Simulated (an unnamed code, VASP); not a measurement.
# Two plane-wave programs on MoS2

The input POSCAR:

```
MoS2
1.0
    1.5855002900      0.9153890200      6.1149982500
   -1.5855002900      0.9153890200      6.1149982500
    0.0000000000     -1.8307780400      6.1149982500
Mo S
1 2
Direct
    0.0000000000      0.0000000000      0.0000000000
    0.7500000000      0.7500000000      0.7500000000
    0.2500000000      0.2500000000      0.2500000000
```

The input INCAR.step1:

```
SYSTEM = MoS2
PREC = Accurate
ENCUT = 520
ISMEAR = 0
SIGMA = 0.05
LREAL = .False.
LASPH = .True.
NELM = 150
ISPIN = 2
MAGMOM = -0.23 0.07 0.07
LMAXMIX = 4
LDAU = .True.
LDAUTYPE = 2
LDAUL = 2 -1
LDAUU = 4 0
LDAUJ = 0 0
NBANDS = 24
GGA = PE
ALGO = Normal
EDIFF = 1E-4
LWAVE = .True.
LCHARG = .False.
```

The input INCAR.step2:

```
SYSTEM = MoS2
PREC = Accurate
ENCUT = 520
EDIFF = 1E-7
ISMEAR = 0
SIGMA = 0.05
LREAL = .False.
LASPH = .True.
NELM = 150
ALGO = Normal
ISIF = 2
LWAVE = .False.
LCHARG = .True.
ISPIN = 2
MAGMOM = -0.23 0.07 0.07
LORBIT = 11
LMAXMIX = 4
LDAU = .True.
LDAUTYPE = 2
LDAUL = 2 -1
LDAUU = 4 0
LDAUJ = 0 0
LDAUPRINT = 1
METAGGA = R2SCAN
LMIXTAU = .True.
LELF = .True.
LVHAR = .True.
NBANDS = 24
ISTART = 1
```

Contents of KPOINTS:

```
Automatic mesh
0
Gamma
  7 7 7
  0 0 0
```

Input for the unnamed code:

```yaml
crystal:
  lattice:
    - [1.58550029, 0.91538902, 6.11499825]
    - [-1.58550029, 0.91538902, 6.11499825]
    - [0.0, -1.83077804, 6.11499825]
  atoms:
    - { symbol: Mo, position: [0.0, 0.0, 0.0], spin: 0.3 }
    - { symbol: S, position: [0.75, 0.75, 0.75] }
    - { symbol: S, position: [0.25, 0.25, 0.25] }
basis:
  ecutwfc: 500
  ecutrho_ratio: 4
kpoints:
  mp_grid: { grid: [7, 7, 7] }
hamiltonian:
  xc: r2scan
  hubbard:
    sites:
      - { site: 0, l: d, u_eff: 4.0, starting_ns: [{ spin: up, occupation_matrix: s0up }, { spin: down, occupation_matrix: s0down }] }
    occupation_matrices:
      s0up:
        matrix:
          - [0.02, 0.0, 0.0, 0.0, 0.0]
          - [0.0, 0.02, 0.0, 0.0, 0.0]
          - [0.0, 0.0, 0.97, 0.0, 0.0]
          - [0.0, 0.0, 0.0, 0.02, 0.0]
          - [0.0, 0.0, 0.0, 0.0, 0.02]
      s0down:
        matrix:
          - [0.02, 0.0, 0.0, 0.0, 0.0]
          - [0.0, 0.02, 0.0, 0.0, 0.0]
          - [0.0, 0.0, 0.02, 0.0, 0.0]
          - [0.0, 0.0, 0.0, 0.02, 0.0]
          - [0.0, 0.0, 0.0, 0.0, 0.97]
    ns_hold: { iters: 12 }
scf:
  occupations: { method: gaussian, width: 0.05 }
  lower_state_search: "off"
  max_iter: 150
output:
  forces: true
  stress: true
  eigenvalues: true
  populations: true
  hubbard: { sites: [{ site: 0, l: d }] }
magnetization:
  spin_polarized: true
```

Alike in both runs: task single point; functional r2SCAN; k mesh 7 × 7 × 7; occupations gaussian, width 0.05 eV; collinear spin; Hubbard terms Mo d U = 4.0 eV.

```csv
,VASP,unnamed code
version,VASP 6.6.1,unnamed code
potentials or method,"VASP PAW PBE potentials, release 64 (Mo_sv, S)","scalar-relativistic, plane waves, PAW"
plane-wave cutoff (eV),520,500
valence electrons in the cell,26,26
```

The unnamed code gave:

| Property | Result |
| --- | --- |
| gap on the k mesh at the Fermi level (eV) | none |
| pressure (GPa) | 15.2 |
| traceless stress, the component that is largest in VASP (GPa) | -2.83 |
| rms of the force components (eV/Å) | 0.587 |
| net moment per atom (μB) | 0.04 |
| size of the moment on the site where the two differ most (μB) | 0.07 |

Task: What did VASP give for the same quantities?

Result: gap on the k mesh at the Fermi level (eV): none; pressure (GPa): 10.4; traceless stress, the component that is largest in VASP (GPa): 0.11; rms of the force components (eV/Å): 0.494; net moment per atom (μB): 0.05; size of the moment on the site where the two differ most (μB): 0.01.

VASP's potentials were made for PBE, not for r2SCAN. Site moments also hang on the region over which each program counts them. The programs project onto different local orbitals, so the same U acts differently, and such runs can settle in different states. Atom by atom the forces differ by 0.107 eV/Å (rms over components). A gap of «none» marks a metal or a gap that the smearing closes. The unnamed code's warnings: filled band counts differ across k points, specified occupation not kept, stability check not made, symmetry narrowed by occupation matrices.

Cost of the runs:

|  | unnamed code | VASP |
| --- | --- | --- |
| wall time | 26 s | not given |
| run on | 4 threads | 1 core |
| processor | Arm Neoverse V1 | AMD EPYC 9R45 (Zen 5) |
| launch command | `dft run input.yaml --threads 4 --pin off --max-ram 6144MiB --backend cpu --events-out ev --progress --plain --runs-dir out` | `mpirun -np 1 vasp_std > vasp.out` |

Each time is that of a single run on a host shared with other jobs, which can slow it. A run may also have computed things that aren't shown. The unnamed code was a development build. These times show the scale of the cost.
